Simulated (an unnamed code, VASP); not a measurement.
**BaTiO3 in VASP and in the unnamed code**

```xyz
10
Lattice="-3.9998 0.0000 0.0000 0.0000 0.0000 -4.0180 0.0000 -7.9996 0.0000" Properties=species:S:1:pos:R:3 pbc="T T T"
Ba   -0.0058   -4.0605   -0.0926
Ba   -3.9940   -7.9389   -3.9254
Ti   -1.9212   -1.8863   -2.2629
Ti   -2.0786   -6.1133   -1.8998
O    -1.9751   -2.0651   -3.8813
O    -2.0247   -5.9345   -0.0081
O    -2.0303   -4.0593   -2.0063
O    -1.9695   -7.9401   -1.8911
O    -0.0609   -2.1690   -1.9624
O    -3.9389   -5.8306   -1.9350
```

Alike in both runs: task single point; functional PBE; k mesh 7 × 7 × 4; occupations fermi-dirac, width 0.05 eV; no spin polarisation.

|  | VASP | unnamed code |
| --- | --- | --- |
| version | VASP 6.6.1 | unnamed code |
| potentials or method | VASP PAW PBE potentials, release 64 (Ba_sv, Ti_sv, O) | unnamed-code PAW |
| plane-wave cutoff (eV) | 520 | 500 |
| valence electrons in the cell | 80 | 80 |

```csv
,VASP,unnamed code,unnamed code less VASP
gap on the k mesh at the Fermi level (eV),1.35,1.39,+0.043
least direct gap on the mesh (eV),1.51,1.55,+0.038
pressure (GPa),12.0,10.0,-1.93
"traceless stress, the component that is largest in VASP (GPa)",6.70,6.37,-0.325
rms of the force components (eV/Å),2.015,1.953,-0.0622
```

Atom by atom the forces differ by 0.084 eV/Å (rms over components).

Spin-orbit coupling is off throughout. Noted on the unnamed code's run: odd divisions of the mesh miss points on the zone boundary, where band edges often lie, so the gap on the mesh can be too wide.

Time and hardware:

- unnamed code: 21 s of wall time on 4 threads of an Arm Neoverse V1, started by `dft run input.yaml --threads 4 --pin off --max-ram 11264MiB --backend cpu --events-out ev --progress --plain --runs-dir out`.

Each time is that of a single run on a shared host, so it is rough. A time includes anything else that the run computed. The unnamed code was a development build.
